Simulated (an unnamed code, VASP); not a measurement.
One calculation of Ga, two programs

INCAR

```
PREC = Accurate ; ENCUT = 520
EDIFF = 1E-6 ; ISMEAR = -1
SIGMA = 0.08 ; LREAL = F
LASPH = T ; NELM = 80
ALGO = Normal ; ISIF = 2
LWAVE = F ; LCHARG = F
GGA = CA ; NBANDS = 20
```

The input KPOINTS:

```
regular mesh
0
Gamma
  12 12 10
```

Contents of POSCAR:

```
Ga
1.0
    1.4548173111     -4.0785050826      0.0000000000
    1.4548173111      4.0785050826      0.0000000000
    0.0000000000      0.0000000000      3.1805316388
Ga
2
Direct
    0.8670000000      0.1330000000      0.2500000000
    0.1330000000      0.8670000000      0.7500000000
```

Input for the unnamed code:

```yaml
crystal:
  lattice:
    - [1.4548173111, -4.0785050826, 0.0]
    - [1.4548173111, 4.0785050826, 0.0]
    - [0.0, 0.0, 3.1805316388]
  atoms:
    - { symbol: Ga, position: [0.867, 0.133, 0.25] }
    - { symbol: Ga, position: [0.133, 0.867, 0.75] }
kpoints:
  mp_grid: { grid: [12, 12, 10] }
  band_path:
    path:
      - [0.0, 0.0, 0.0]
      - [-0.5, 0.5, 0.0]
      - [-0.2818093587, 0.7181906413, 0.0]
      - [0.2818093587, 0.2818093587, 0.0]
      - [0.0, 0.0, 0.0]
      - [0.0, 0.0, 0.5]
      - [0.2818093587, 0.2818093587, 0.5]
      - [-0.2818093587, 0.7181906413, 0.5]
      - [-0.5, 0.5, 0.5]
    npoints: 5
scf:
  occupations: { method: fermi_dirac, width: 0.08 }
hamiltonian:
  xc: lda
  pseudopotentials: { kind: all_electron, lapw: { basis_error: 0.001 } }
output:
  forces: true
  stress: true
  eigenvalues: true
```

Change from the starting cell: volume scaled by 1.01.

Alike in both runs: task single point; functional LDA; k mesh 12 × 12 × 10; occupations fermi-dirac, width 0.08 eV; no spin polarisation.

```csv
,VASP,unnamed code
version,VASP 6.6.1,unnamed code
potentials or method,"VASP PAW LDA potentials, release 64 (Ga_d), cutoff 520 eV","all-electron LAPW, scalar-relativistic"
```

```tsv
	VASP	unnamed code	unnamed code less VASP
pressure (GPa)	-4.2	-4.2	+0.01
traceless stress, the component that is largest in VASP (GPa)	-1.97	-1.97	+0.003
rms of the force components (eV/Å)	0.101	0.099	-0.0019
```

LDA's correlation is that of Perdew and Zunger in VASP and of Perdew and Wang (1992) in the unnamed code. Atom by atom the forces differ by 0.002 eV/Å (rms over components). The unnamed code ran all-electron here, and VASP with PAW potentials.

Cost of the runs:

|  | unnamed code | VASP |
| --- | --- | --- |
| wall time | 51 s | not given |
| run on | 1 thread | 1 core |
| processor | Intel Xeon Platinum 8488C (Sapphire Rapids) | Intel Xeon Platinum 8259CL (Skylake/Cascade Lake) |
| launch command | `dft run input.yaml --threads 1 --pin off --max-ram 3072MiB --backend cpu --events-out ev --progress --plain --runs-dir out` | `mpirun -np 1 vasp_std > vasp.out` |

Each run was timed once on a shared host, so it is rough. A run may also have computed things that aren't shown. The unnamed code was a development build. These times show the scale of the cost.
